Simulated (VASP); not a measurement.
Wanted: the native input for a VASP 6.6.1 run.

```
Task                   : single point
Functional             : PBE
Potentials or basis    : VASP PAW PBE potentials, release 64 (Ti_sv, B)
Cutoff                 : 500 eV
k mesh                 : 6 × 6 × 6
Occupations            : gaussian, width 0.1 eV
Spin                   : no spin polarisation
Dipole correction      : no
Further INCAR settings : ALGO = Normal; EDIFF = 1e-06; NBANDS = 20
```

The structure of TiB4 lies in POSCAR:

```
TiB4
1.0
   -2.4210349600      2.4210349600      2.4210349600
    2.4210349600     -2.4210349600      2.4210349600
    2.4210349600      2.4210349600     -2.4210349600
Ti B
1 4
Direct
    0.0000000000      0.0000000000      0.0000000000
    0.3495999900      0.3495999900      0.3495999900
    0.6504000100      0.0000000000      0.0000000000
    0.0000000000      0.0000000000      0.6504000100
    0.0000000000      0.6504000100      0.0000000000
```

The cell was generated, and may not be a known phase.

These files were run (other wordings do the same):

INCAR

```
PREC     = Accurate       # precision mode
ENCUT    = 500            # plane-wave cutoff, eV
EDIFF    = 1E-6           # SCF threshold, eV
ISMEAR   = 0              # smearing method
SIGMA    = 0.1            # smearing width, eV
LREAL    = F              # projectors in reciprocal space
LASPH    = T              # aspherical terms in the spheres
NELM     = 120            # most SCF steps
ALGO     = Normal         # electronic algorithm
ISIF     = 2              # what is computed and relaxed
LWAVE    = F              # write WAVECAR
LCHARG   = F              # write CHGCAR
GGA      = PE             # functional
NBANDS   = 20             # bands
GGA_COMPAT= F
```

KPOINTS

```
regular mesh
0
Gamma
  6 6 6
```

Potentials or basis: VASP PAW PBE potentials, release 64 (Ti_sv, B).

Run with:

```console
$ cat potpaw_PBE.64/Ti_sv/POTCAR potpaw_PBE.64/B/POTCAR > POTCAR
$ mpirun -np 1 vasp_std > vasp.out
```

Results of the run:

- Pressure: 66.5 GPa
- Largest force: 15.679 eV/Å
- Band gap on the k mesh: zero (bands 12 and 13 overlap by 2.82 eV)

Caveat: atoms lie so close that the PAW spheres overlap strongly, which falsifies energies and pressures; the cell stands under pressure; forces of over 1 eV/Å act on the atoms, so gaps and moduli don't describe the material at rest.

Run time: 17 s on 1 thread of Intel(R) Xeon(R) Processor (Emerald Rapids), with other jobs on the host, peak memory 0.17 GiB.
